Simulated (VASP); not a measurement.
A run of VASP 6.6.1 is set up as follows.

Contents of INCAR:

```
PREC = Accurate
ENCUT = 520
EDIFF = 1E-6
ISMEAR = 0
SIGMA = 0.05
LREAL = Auto
LASPH = T
NELM = 100
ALGO = Normal
ISIF = 2
LWAVE = F
LCHARG = T
GGA = PE
LELF = T
LVHAR = T
NBANDS = 86
```

Contents of KPOINTS:

```
Automatic mesh
0
Gamma
  8 5 3
```

File POSCAR:

```
GaN
1.0
    1.6092144556     -2.7872411973      0.0000000000
    0.0000000000      0.0000000000     -5.2430304416
    9.9771296244      5.0170341552      0.0000000000
Ga N
8 8
Direct
    0.3333333333      0.0008683130      0.8333333333
    0.9833333333      0.0008683130      0.0833333333
    0.4333333333      0.0008683130      0.3333333333
   -0.1166666667      0.0008683130      0.5833333333
    0.8166666667      0.5008683130      0.9166666667
    0.4666666667      0.5008683130      0.1666666667
    0.9166666667      0.5008683130      0.4166666667
    0.3666666667      0.5008683130      0.6666666667
    0.3333333333      0.6241316870      0.8333333333
    0.9833333333      0.6241316870      0.0833333333
    0.4333333333      0.6241316870      0.3333333333
   -0.1166666667      0.6241316870      0.5833333333
    0.8166666667      0.1241316870      0.9166666667
    0.4666666667      0.1241316870      0.1666666667
    0.9166666667      0.1241316870      0.4166666667
    0.3666666667      0.1241316870      0.6666666667
```

Potentials or basis: VASP PAW PBE potentials, release 64 (Ga_d, N).

Run with:

```console
$ cat potpaw_PBE.64/Ga_d/POTCAR potpaw_PBE.64/N/POTCAR > POTCAR
$ mpirun -np 1 vasp_std > vasp.out
```

Problem. What does it give for the pressure?

Solution. -0.5 GPa.

Problem. Predict the largest force.

Solution. 0.909 eV/Å.

Stress tensor (GPa, compression positive):
```
-4.20  3.48  0.00
 3.48  3.19  0.00
 0.00  0.00 -0.54
```

Run time: the PBE single point behind this (16 atoms in its input) needed 12 min (wall time) on one MPI rank of Intel Xeon Platinum 8488C (Sapphire Rapids). The host was shared with other jobs.
